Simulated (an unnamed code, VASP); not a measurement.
## Hf2Ti2Ge3: VASP beside the unnamed code

```
Hf Ti Ge
1.0
     5.34386    0.00000    0.00000
     0.00000    5.34386    0.00000
     0.00000    0.00000    5.47556
Hf Ti Ge
2 2 3
Direct
  0.50000 0.50000 0.50000
  0.50000 0.50000 0.00000
  0.00000 0.50000 0.50000
  0.50000 0.00000 0.50000
  0.00000 0.50000 0.00000
  0.50000 0.00000 0.00000
  0.00000 0.00000 0.50000
```

Alike in both runs: functional PBE; k mesh 4 × 4 × 3; occupations gaussian, width 0.2 eV; no spin polarisation.

The unnamed code relaxed the structure, and its values are those at the end. VASP's run is a single point on that final structure, the one shown.

|  | VASP | unnamed code |
| --- | --- | --- |
| version | VASP 6.6.1 | unnamed code |
| potentials or method | VASP PAW PBE potentials, release 64 (Hf_pv, Ti_sv, Ge_d) | scalar-relativistic, plane waves, PAW |
| plane-wave cutoff (eV) | 620 | 420 |
| valence electrons in the cell | 86 | 118 |

The unnamed code gave:

```
gap on the k mesh at the Fermi level (eV) : none
pressure (GPa)                            : 0.1
```

**Question.** Estimate VASP's values.

**Answer.** gap on the k mesh at the Fermi level (eV): none; pressure (GPa): 0.0.

A gap of «none» marks a metal or a gap that the smearing closes. VASP's potentials hold 86 valence electrons a cell and the unnamed code's 118, so a difference there can come from the potentials and not from the codes.

The k mesh is coarse, so the values compare programs but aren't converged. Neither program's run includes spin-orbit coupling.

How long it took:

|  | VASP | unnamed code |
| --- | --- | --- |
| wall time | not given | 79 s |
| run on | 4 cores (one MPI rank each) | 1 thread |
| processor | Intel Xeon Platinum 8375C (Ice Lake) | Intel Xeon Platinum 8488C (Sapphire Rapids) |
| launch command | `mpirun -np 4 vasp_std > vasp.out` | `dft run input.yaml --threads 1 --pin off --max-ram 2560MiB --backend cpu --events-out ev --progress --plain --runs-dir out` |

Each run was timed once on a shared host, so it is rough. The unnamed code's time covers its whole relaxation, of 9 steps. The unnamed code was a development build. These times show the scale of the cost.
